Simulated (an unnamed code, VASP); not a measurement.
**HgTe in VASP and in the unnamed code**

File INCAR:

```
SYSTEM = HgTe
PREC = Accurate ; ENCUT = 520
EDIFF = 1E-7 ; ISMEAR = 0
SIGMA = 0.15 ; LREAL = .FALSE.
LASPH = .TRUE. ; NELM = 60
ALGO = Normal ; ISIF = 2
LWAVE = .FALSE. ; LCHARG = .TRUE.
GGA = PS ; LELF = .TRUE.
LVHAR = .TRUE. ; NBANDS = 16
```

Contents of KPOINTS:

```
Automatic mesh
0
G
  18 18 18
  0 0 0
```

The input POSCAR:

```
HgTe
1.0
   -3.0456030000      3.0456030000      1.6217864000
    3.0456030000     -3.0456030000      1.6217864000
    3.0456030000      3.0456030000     -1.6217864000
Hg Te
1 1
Direct
    0.2500000000      0.7500000000      0.5000000000
    0.0000000000      0.0000000000      0.0000000000
```

Input for the unnamed code:

```yaml
crystal:
  lattice:
    - [-3.045603, 3.045603, 1.6217864]
    - [3.045603, -3.045603, 1.6217864]
    - [3.045603, 3.045603, -1.6217864]
  atoms:
    - { symbol: Hg, position: [0.25, 0.75, 0.5] }
    - { symbol: Te, position: [0.0, 0.0, 0.0] }
basis:
  ecutwfc: 420
kpoints:
  mp_grid: { grid: [18, 18, 18] }
hamiltonian:
  xc: pbesol
scf:
  occupations: { method: gaussian, width: 0.15 }
output:
  forces: true
  stress: true
  eigenvalues: true
```

Change from the starting cell: strain +0.000 along x and y, +0.040 along z, atoms carried along.

Alike in both runs: task single point; functional PBEsol; k mesh 18 × 18 × 18; occupations gaussian, width 0.15 eV; no spin polarisation.

|  | VASP | unnamed code |
| --- | --- | --- |
| version | VASP 6.6.1 | unnamed code |
| potentials or method | VASP PAW PBE potentials, release 64 (Hg, Te) | scalar-relativistic, plane waves, PAW |
| plane-wave cutoff (eV) | 520 | 420 |
| valence electrons in the cell | 18 | 36 |

The unnamed code gave:

```
gap on the k mesh at the Fermi level (eV)                     : none
pressure (GPa)                                                : -4.9
traceless stress, the component that is largest in VASP (GPa) : -0.14
```

**Question.** What did VASP give for the same quantities?

**Answer.** gap on the k mesh at the Fermi level (eV): none; pressure (GPa): -4.8; traceless stress, the component that is largest in VASP (GPa): -0.17.

VASP's potentials were made for PBE, not for PBEsol. A gap of «none» marks a metal or a gap that the smearing closes. VASP's potentials hold 18 valence electrons a cell and the unnamed code's 36, so a difference there can come from the potentials and not from the codes.

Spin-orbit coupling is off throughout.

Run times:

|  | VASP | unnamed code |
| --- | --- | --- |
| wall time | not given | 39 s |
| run on | 1 core | 1 thread |
| processor | Intel Xeon Platinum 8259CL (Skylake/Cascade Lake) | AMD EPYC 7R32 (Zen 2) |
| launch command | `mpirun -np 1 vasp_std > vasp.out` | `dft run input.yaml --threads 1 --pin off --max-ram 2560MiB --backend cpu --events-out ev --progress --plain --runs-dir out` |

Each time is that of a single run on a shared host, so it is rough. A time includes anything else that the run computed. The unnamed code was a development build. These times show the scale of the cost.
